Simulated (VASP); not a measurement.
# AlN (P6_3mc) in VASP: single point with r2SCAN

Aim: the single point of AlN with r2SCAN.

Program: VASP 6.6.1. These are calculated values, not measurements. Logs are shortened: lines on timing, memory, paths and dates and some standing lists are left out, and cuts for length are marked.

**1. The cell of the first run**

Symmetry: P6_3mc, No. 186, hexagonal system. Conventional cell: a = 3.114 Å, b = 3.114 Å, c = 4.984 Å, α = 90.00°, β = 90.00°, γ = 120.00°. Within 2.5 Å of Al (site symmetry 3m) lie 4 N at 1.89 to 1.90 Å. N (site symmetry 3m) has 4 Al at 1.89 to 1.90 Å within 2.5 Å.

**2. Single point, r2SCAN**

POSCAR

```
AlN
1.0
    9.3414480000      0.0000000000      0.0000000000
    0.0000000000     10.7865750000      0.0000000000
    0.0000000000      0.0000000000      9.9670570000
Al N
48 48
Direct
    0.1666670000      0.0833330000      0.2485000000
    0.1666670000      0.0833330000      0.7485000000
    0.0000000000      0.3333330000      0.2485000000
    0.0000000000      0.3333330000      0.7485000000
    0.5000000000      0.0833330000      0.2485000000
    0.5000000000      0.0833330000      0.7485000000
    0.3333330000      0.3333330000      0.2485000000
    0.3333330000      0.3333330000      0.7485000000
    0.1666670000      0.5833330000      0.2485000000
    0.1666670000      0.5833330000      0.7485000000
    0.0000000000      0.8333330000      0.2485000000
    0.0000000000      0.8333330000      0.7485000000
    0.8333330000      0.0833330000      0.2485000000
    0.8333330000      0.0833330000      0.7485000000
    0.6666670000      0.3333330000      0.2485000000
    0.6666670000      0.3333330000      0.7485000000
    0.5000000000      0.5833330000      0.2485000000
    0.5000000000      0.5833330000      0.7485000000
    0.3333330000      0.8333330000      0.2485000000
    0.3333330000      0.8333330000      0.7485000000
    0.8333330000      0.5833330000      0.2485000000
    0.8333330000      0.5833330000      0.7485000000
    0.6666670000      0.8333330000      0.2485000000
    0.6666670000      0.8333330000      0.7485000000
    0.0000000000      0.1666670000      0.4985000000
    0.0000000000      0.1666670000      0.9985000000
    0.3333330000      0.1666670000      0.4985000000
    0.3333330000      0.1666670000      0.9985000000
    0.1666670000      0.4166670000      0.4985000000
    0.1666670000      0.4166670000      0.9985000000
    0.0000000000      0.6666670000      0.4985000000
    0.0000000000      0.6666670000      0.9985000000
    0.6666670000      0.1666670000      0.4985000000
    0.6666670000      0.1666670000      0.9985000000
    0.5000000000      0.4166670000      0.4985000000
    0.5000000000      0.4166670000      0.9985000000
    0.3333330000      0.6666670000      0.4985000000
    0.3333330000      0.6666670000      0.9985000000
    0.1666670000      0.9166670000      0.4985000000
    0.1666670000      0.9166670000      0.9985000000
    0.8333330000      0.4166670000      0.4985000000
    0.8333330000      0.4166670000      0.9985000000
    0.6666670000      0.6666670000      0.4985000000
    0.6666670000      0.6666670000      0.9985000000
    0.5000000000      0.9166670000      0.4985000000
    0.5000000000      0.9166670000      0.9985000000
    0.8333330000      0.9166670000      0.4985000000
    0.8333330000      0.9166670000      0.9985000000
    0.0000000000      0.1666670000      0.1895000000
    0.0000000000      0.1666670000      0.6895000000
    0.3333330000      0.1666670000      0.1895000000
    0.3333330000      0.1666670000      0.6895000000
    0.1666670000      0.4166670000      0.1895000000
    0.1666670000      0.4166670000      0.6895000000
    0.0000000000      0.6666670000      0.1895000000
    0.0000000000      0.6666670000      0.6895000000
    0.6666670000      0.1666670000      0.1895000000
    0.6666670000      0.1666670000      0.6895000000
    0.5000000000      0.4166670000      0.1895000000
    0.5000000000      0.4166670000      0.6895000000
    0.3333330000      0.6666670000      0.1895000000
    0.3333330000      0.6666670000      0.6895000000
    0.1666670000      0.9166670000      0.1895000000
    0.1666670000      0.9166670000      0.6895000000
    0.8333330000      0.4166670000      0.1895000000
    0.8333330000      0.4166670000      0.6895000000
    0.6666670000      0.6666670000      0.1895000000
    0.6666670000      0.6666670000      0.6895000000
    0.5000000000      0.9166670000      0.1895000000
    0.5000000000      0.9166670000      0.6895000000
    0.8333330000      0.9166670000      0.1895000000
    0.8333330000      0.9166670000      0.6895000000
    0.1666670000      0.0833330000      0.4395000000
    0.1666670000      0.0833330000      0.9395000000
    0.0000000000      0.3333330000      0.4395000000
    0.0000000000      0.3333330000      0.9395000000
    0.5000000000      0.0833330000      0.4395000000
    0.5000000000      0.0833330000      0.9395000000
    0.3333330000      0.3333330000      0.4395000000
    0.3333330000      0.3333330000      0.9395000000
    0.1666670000      0.5833330000      0.4395000000
    0.1666670000      0.5833330000      0.9395000000
    0.0000000000      0.8333330000      0.4395000000
    0.0000000000      0.8333330000      0.9395000000
    0.8333330000      0.0833330000      0.4395000000
    0.8333330000      0.0833330000      0.9395000000
    0.6666670000      0.3333330000      0.4395000000
    0.6666670000      0.3333330000      0.9395000000
    0.5000000000      0.5833330000      0.4395000000
    0.5000000000      0.5833330000      0.9395000000
    0.3333330000      0.8333330000      0.4395000000
    0.3333330000      0.8333330000      0.9395000000
    0.8333330000      0.5833330000      0.4395000000
    0.8333330000      0.5833330000      0.9395000000
    0.6666670000      0.8333330000      0.4395000000
    0.6666670000      0.8333330000      0.9395000000
```

INCAR.step1

```
PREC = Accurate
ENCUT = 520
ISMEAR = -1
SIGMA = 0.05
LREAL = Auto
LASPH = True
NELM = 100
ISYM = 0
NBANDS = 246
GGA = PE
ALGO = Normal
EDIFF = 1E-4
LWAVE = True
LCHARG = False
```

INCAR.step2

```
PREC = Accurate
ENCUT = 520
EDIFF = 1E-6
ISMEAR = -1
SIGMA = 0.05
LREAL = Auto
LASPH = True
NELM = 100
ALGO = Normal
ISIF = 2
LWAVE = False
LCHARG = False
METAGGA = R2SCAN
LMIXTAU = True
ISYM = 0
NBANDS = 246
ISTART = 1
```

KPOINTS

```
Automatic mesh
0
Gamma
  1 1 1
  0.25 0.25 0.25
```

Potentials or basis: VASP PAW PBE potentials, release 64 (Al, N).

Command:

```sh
cat potpaw_PBE.64/Al/POTCAR potpaw_PBE.64/N/POTCAR > POTCAR
cp INCAR.step1 INCAR
mpirun -np 1 vasp_std > vasp.out
cp INCAR.step2 INCAR
mpirun -np 1 vasp_std > vasp.out
```

OUTCAR:

```text
PREC = Accurate
   ENCUT = 520
   EDIFF = 1E-6
   ISMEAR = -1
   LREAL = Auto
   LASPH = True
   NELM = 100
   ISIF = 2
   METAGGA = R2SCAN
   ISYM = 0
   ISTART = 1

 ion  position               nearest neighbor table
   1  0.167  0.083  0.248-  63 1.89  51 1.89  49 1.89  73 1.90  39 3.07  40 3.07  27 3.07  28 3.07
                            25 3.07  26 3.07   7 3.11  19 3.11   5 3.11  11 3.11   3 3.11  13 3.11
   2  0.167  0.083  0.748-  64 1.89  52 1.89  50 1.89  74 1.90  39 3.07  40 3.07  27 3.07  28 3.07
                            25 3.07  26 3.07   8 3.11  20 3.11   6 3.11  12 3.11   4 3.11  14 3.11
   3  0.000  0.333  0.248-  49 1.89  53 1.89  65 1.89  75 1.90  25 3.07  26 3.07  29 3.07  30 3.07
                            41 3.07  42 3.07   7 3.11  15 3.11   1 3.11  21 3.11   9 3.11  13 3.11
   4  0.000  0.333  0.748-  50 1.89  54 1.89  66 1.89  76 1.90  25 3.07  26 3.07  29 3.07  30 3.07
                            41 3.07  42 3.07   8 3.11  16 3.11   2 3.11  22 3.11  10 3.11  14 3.11
   5  0.500  0.083  0.248-  69 1.89  57 1.89  51 1.89  77 1.90  45 3.07  46 3.07  33 3.07  34 3.07
                            27 3.07  28 3.07   1 3.11  13 3.11  19 3.11  23 3.11   7 3.11  15 3.11
   6  0.500  0.083  0.748-  70 1.89  58 1.89  52 1.89  78 1.90  45 3.07  46 3.07  33 3.07  34 3.07
                            27 3.07  28 3.07   2 3.11  14 3.11  20 3.11  24 3.11   8 3.11  16 3.11
   7  0.333  0.333  0.248-  51 1.89  53 1.89  59 1.89  79 1.90  27 3.07  28 3.07  29 3.07  30 3.07
                            35 3.07  36 3.07   1 3.11   9 3.11   3 3.11   5 3.11  17 3.11  15 3.11
   8  0.333  0.333  0.748-  52 1.89  54 1.89  60 1.89  80 1.90  27 3.07  28 3.07  29 3.07  30 3.07
                            35 3.07  36 3.07   2 3.11  10 3.11   4 3.11   6 3.11  18 3.11  16 3.11
   9  0.167  0.583  0.248-  53 1.89  61 1.89  55 1.89  81 1.90  29 3.07  30 3.07  37 3.07  38 3.07
[... 125 lines left out ...]
  95  0.667  0.833  0.440-  43 1.89  47 1.89  45 1.89  23 1.90
  96  0.667  0.833  0.940-  44 1.89  48 1.89  46 1.89  24 1.90

IMPORTANT INFORMATION: All symmetrisations will be switched off!
NOSYMM: (Re-)initialisation of all symmetry stuff for point group C_1.

----------------------------------------------------------------------------------------

                                     Primitive cell

  volume of cell :    1004.3029

  direct lattice vectors                    reciprocal lattice vectors
     9.341448000  0.000000000  0.000000000     0.107049785  0.000000000  0.000000000
     0.000000000 10.786575000  0.000000000     0.000000000  0.092707834  0.000000000
     0.000000000  0.000000000  9.967057000     0.000000000  0.000000000  0.100330519

  length of vectors
     9.341448000 10.786575000  9.967057000     0.107049785  0.092707834  0.100330519

  position of ions in fractional coordinates (direct lattice)
     0.166667000  0.083333000  0.248500000
     0.166667000  0.083333000  0.748500000
     0.000000000  0.333333000  0.248500000
     0.000000000  0.333333000  0.748500000
     0.500000000  0.083333000  0.248500000
     0.500000000  0.083333000  0.748500000
[... 88 lines left out ...]
     0.666667000  0.833333000  0.439500000
     0.666667000  0.833333000  0.939500000

  ion indices of the primitive-cell ions
   primitive index   ion index
                 1           1
                 2           2
                 3           3
                 4           4
                 5           5
                 6           6
[... 88 lines left out ...]
                95          95
                96          96

----------------------------------------------------------------------------------------

 KPOINTS: Automatic mesh
[... 37 lines left out ...]
 SYSTEM =  unknown system
   PREC   = accura    normal or accurate (medium, high low for compatibility)
   ISTART =      1    job   : 0-new  1-cont  2-samecut
   ICHARG =      0    charge: 1-file 2-atom 10-const
   ISPIN  =      1    spin polarized calculation?
   LNONCOLLINEAR =      F non collinear calculations
   LSORBIT =      F    spin-orbit coupling
   LASPH  =      T    aspherical Exc in radial PAW
   ENCUT  =  520.0 eV  38.22 Ry    6.18 a.u.  17.37 20.06 18.53*2*pi/ulx,y,z
   NELM   =    100;   NELMIN=  2; NELMDL=  0     # of ELM steps
   EDIFF  = 0.1E-05   stopping-criterion for ELM
   LREAL  =      T    real-space projection
   EDIFFG = 0.1E-04   stopping-criterion for IOM
   NSW    =      0    number of steps for IOM
   IBRION =     -1    ionic relax: 0-MD 1-quasi-New 2-CG
   NFREE  =      0    steps in history (QN), initial steepest desc. (CG)
   ISIF   =      2    stress and relaxation
   ISYM   =      0    0-nonsym 1-usesym 2-fastsym
   POTIM  = 0.5000    time-step for ionic-motion
   TEBEG  =    0.0;   TEEND  =   0.0 temperature during run
   PSTRESS=    0.0 pullay stress
   NELECT =     384.0000    total number of electrons
   NUPDOWN=      -1.0000    fix difference up-down
   EMIN   =  10.00;   EMAX   =-10.00  energy-range for DOS
   EFERMI =   0.00;   METHOD = LEGACY
   ISMEAR =    -1;   SIGMA  =   0.05  broadening in eV -4-tet -1-fermi 0-gaus
   EFERMI_NEDOS =   21; number of points for ismear=-14 and -15
   IALGO  =     38    algorithm
   IMIX   =      4    mixing-type and parameters
     AMIX     =   0.40;   BMIX     =  1.00
     AMIX_MAG =   1.60;   BMIX_MAG =  1.00
  volume/ion in A,a.u.               =      10.46        70.60
  Fermi-wavevector in a.u.,A,eV,Ry     =   1.188220  2.245411 19.209626  1.411868
  Thomas-Fermi vector in A             =   2.324355
   LORBIT       =      0    0 simple, 1 ext, 2 COOP (PROOUT), +10 PAW based schemes
   METAGGA = R2SCAN    functional components
   LHFCALC =     F    Hartree Fock is set to
   AEXX    =    0.0000 exact exchange contribution
   IVDW    =     0    specifies the selected vdW correction
   LEPSILON=     F    determine dielectric tensor
   LRPA    =     F    only Hartree local field effects (RPA)
 non-spin polarized calculation
  energy-cutoff  :      520.00
  volume of cell :     1004.30
 maximum number of plane-waves:     27045
 NGX is ok and might be reduce to    70

 number of electron     383.9999991 magnetization

 Free energy of the ion-electron system (eV)
  ---------------------------------------------------
  ext. energy  EPLUGINS =         0.00000000
  ---------------------------------------------------
  free energy    TOTEN  =      -922.95105626 eV

  energy without entropy =     -922.95105626  energy(sigma->0) =     -922.95105626

 E-fermi :   6.8998     XC(G=0): -11.3915

 val. band max:        5.6715543544   @ k =  -0.2500   0.2500  -0.2500
 cond. band min:      11.4909085192   @ k =  -0.2500  -0.2500   0.2500
 fundamental gap:      5.8193541648
 Fermi energy:         6.8998062291

 k-point     1 :       0.2500    0.2500    0.2500
  band No.  band energies     occupation
      1      -9.9070      2.00000
      2      -9.5311      2.00000
      3      -9.4554      2.00000
      4      -9.4127      2.00000
      5      -9.1093      2.00000
      6      -9.0800      2.00000
[... 817 lines left out ...]
    203      12.5158      0.00000
    204      12.5270      0.00000
 [bands above 204 left out]

------------------------ aborting loop because EDIFF is reached ----------------------------------------

  FORCE on cell =-STRESS in cart. coord.  units (eV):
  Direction    XX          YY          ZZ          XY          YZ          ZX
  --------------------------------------------------------------------------------------
  -------------------------------------------------------------------------------------
  Total      -10.6890151    -10.5184496     -8.2751602      0.0000001      0.0000021     -0.0000006
  in kB      -17.0523235    -16.7802182    -13.2014696      0.0000001      0.0000034     -0.0000009
  external PRESSURE =     -15.6780038 kB  Pullay stress =       0.0000000 kB

 VOLUME and BASIS-vectors are now :
 -----------------------------------------------------------------------------
  energy-cutoff  :      520.00
  volume of cell :     1004.30
      direct lattice vectors                 reciprocal lattice vectors
     9.341448000  0.000000000  0.000000000     0.107049785  0.000000000  0.000000000
     0.000000000 10.786575000  0.000000000     0.000000000  0.092707834  0.000000000
     0.000000000  0.000000000  9.967057000     0.000000000  0.000000000  0.100330519

 POSITION                                       TOTAL-FORCE (eV/Angst)
 -----------------------------------------------------------------------------------
      1.55691      0.89888      2.47681         0.004212      0.001377      0.011428
      1.55691      0.89888      7.46034         0.004212      0.001376      0.011429
      0.00000      3.59552      2.47681        -0.000002      0.003319      0.012201
      0.00000      3.59552      7.46034        -0.000003      0.003316      0.012203
      4.67072      0.89888      2.47681        -0.000003      0.003312      0.012199
      4.67072      0.89888      7.46034        -0.000002      0.003316      0.012199
[... 88 lines left out ...]
      6.22764      8.98881      4.38052         0.000338     -0.000271     -0.011589
      6.22764      8.98881      9.36405         0.000339     -0.000270     -0.011588
 -----------------------------------------------------------------------------------
    total drift:                               -0.000001      0.000007     -0.502414

  FREE ENERGIE OF THE ION-ELECTRON SYSTEM (eV)
  ---------------------------------------------------
  free  energy   TOTEN  =      -922.9510562609 eV

  energy  without entropy=     -922.9510562608  energy(sigma->0) =     -922.95105626
```

Wall time 1.9 h (1 thread of Oxide Virtual Turin-like, shared host); peak memory 1.3 GiB.

What came out:

```yaml
Free_energy: -922.9511 eV
Pressure: -1.6 GPa
Largest_force: 0.013 eV/Å
Band_gap_on_the_k_mesh: 5.82 eV
```

Forces in eV/Å, atoms in the order of the input:
```
Al   0.004  0.001  0.011
Al   0.004  0.001  0.011
Al   0.000  0.003  0.012
Al   0.000  0.003  0.012
Al   0.000  0.003  0.012
Al   0.000  0.003  0.012
Al  -0.004  0.001  0.011
Al  -0.004  0.001  0.011
Al   0.004  0.001  0.011
Al   0.004  0.001  0.011
Al   0.000  0.003  0.012
Al   0.000  0.003  0.012
Al  -0.004  0.001  0.011
Al  -0.004  0.001  0.011
Al   0.004  0.001  0.011
Al   0.004  0.001  0.011
Al   0.000  0.003  0.012
Al   0.000  0.003  0.012
Al  -0.004  0.001  0.011
Al  -0.004  0.001  0.011
Al  -0.004  0.001  0.011
Al  -0.004  0.001  0.011
Al   0.004  0.001  0.011
Al   0.004  0.001  0.011
Al   0.000 -0.003  0.012
Al   0.000 -0.003  0.012
Al  -0.004 -0.001  0.011
Al  -0.004 -0.001  0.011
Al   0.004 -0.001  0.011
Al   0.004 -0.001  0.011
Al   0.000 -0.003  0.012
Al   0.000 -0.003  0.012
Al   0.004 -0.001  0.011
Al   0.004 -0.001  0.011
Al   0.000 -0.003  0.012
Al   0.000 -0.003  0.012
Al  -0.004 -0.001  0.011
Al  -0.004 -0.001  0.011
Al   0.004 -0.001  0.011
Al   0.004 -0.001  0.011
Al  -0.004 -0.001  0.011
Al  -0.004 -0.001  0.011
Al   0.004 -0.001  0.011
Al   0.004 -0.001  0.011
Al   0.000 -0.003  0.012
Al   0.000 -0.003  0.012
Al  -0.004 -0.001  0.011
Al  -0.004 -0.001  0.011
N    0.000  0.001 -0.012
N    0.000  0.001 -0.012
N    0.000  0.000 -0.012
N    0.000  0.000 -0.012
N    0.000  0.000 -0.012
N    0.000  0.000 -0.012
N    0.000  0.001 -0.012
N    0.000  0.001 -0.012
N    0.000  0.000 -0.012
N    0.000  0.000 -0.012
N    0.000  0.001 -0.012
N    0.000  0.001 -0.012
N    0.000  0.000 -0.012
N    0.000  0.000 -0.012
N    0.000  0.000 -0.012
N    0.000  0.000 -0.012
N    0.000  0.000 -0.012
N    0.000  0.000 -0.012
N    0.000  0.000 -0.012
N    0.000  0.000 -0.012
N    0.000  0.001 -0.012
N    0.000  0.001 -0.012
N    0.000  0.000 -0.012
N    0.000  0.000 -0.012
N    0.000  0.000 -0.012
N    0.000  0.000 -0.012
N    0.000 -0.001 -0.012
N    0.000 -0.001 -0.012
N    0.000 -0.001 -0.012
N    0.000 -0.001 -0.012
N    0.000  0.000 -0.012
N    0.000  0.000 -0.012
N    0.000  0.000 -0.012
N    0.000  0.000 -0.012
N    0.000 -0.001 -0.012
N    0.000 -0.001 -0.012
N    0.000  0.000 -0.012
N    0.000  0.000 -0.012
N    0.000  0.000 -0.012
N    0.000  0.000 -0.012
N    0.000 -0.001 -0.012
N    0.000 -0.001 -0.012
N    0.000  0.000 -0.012
N    0.000  0.000 -0.012
N    0.000  0.000 -0.012
N    0.000  0.000 -0.012
N    0.000  0.000 -0.012
N    0.000  0.000 -0.012
```

Caveat: the PAW data sets were made with another functional, which shifts forces and pressure a little; a shifted mesh leaves out Γ, where band edges can lie.
